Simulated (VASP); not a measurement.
GaSb: single point with PBE

GaSb:

```xyz
2
Lattice="0.0000 2.9985 3.1630 3.1630 0.0000 3.1630 3.1630 2.9985 0.0000" Properties=species:S:1:pos:R:3 pbc="T T T"
Ga    0.0000    0.0000    0.0000
Sb    4.7444    4.4977    4.7444
```

```
Program                : VASP 6.6.1
Task                   : single point
Functional             : PBE
Potentials or basis    : VASP PAW PBE potentials, release 64 (Ga_d, Sb)
Cutoff                 : 520 eV
k mesh                 : 14 × 14 × 14
Occupations            : gaussian, width 0.15 eV
Spin                   : no spin polarisation
Dipole correction      : no
Further INCAR settings : ALGO = Normal; EDIFF = 1e-06; NBANDS = 16
```

```
Pressure               : 0.0 GPa
Band gap on the k mesh : 0.17 eV (least direct gap 0.27 eV)
```

Stress tensor (GPa, compression positive):
```
-0.63  0.00  0.00
 0.00  1.38  0.00
 0.00  0.00 -0.63
```

Levels at points of the mesh, in eV from the valence-band top:
```csv
k point,band 5,band 6,band 7,band 8,band 9,band 10,band 11,band 12,band 13,band 14
"(0.00, 0.00, 0.00)",-14.91,-11.16,-0.32,-0.10,-0.10,0.17,2.69,2.85,2.85,5.76
"(0.50, 0.00, 0.00)",-14.91,-9.66,-6.15,-1.27,-0.90,0.27,3.61,3.91,6.51,8.91
"(0.50, 0.50, 0.00)",-14.91,-8.95,-6.68,-2.33,-2.29,1.08,1.44,8.21,8.25,9.47
"(0.50, 0.00, 0.50)",-14.90,-8.79,-6.45,-2.62,-2.62,0.69,1.14,8.40,8.40,9.75
```

Run time: 68 s on 1 thread of Intel(R) Xeon(R) 6975P-C (Granite Rapids), on a shared host, peak memory 0.37 GiB.

Caveat: semilocal functionals underestimate gaps, and a narrow one can read as zero; spin-orbit coupling is left out, which moves the levels of the heavy elements. A k mesh can miss the band edges.
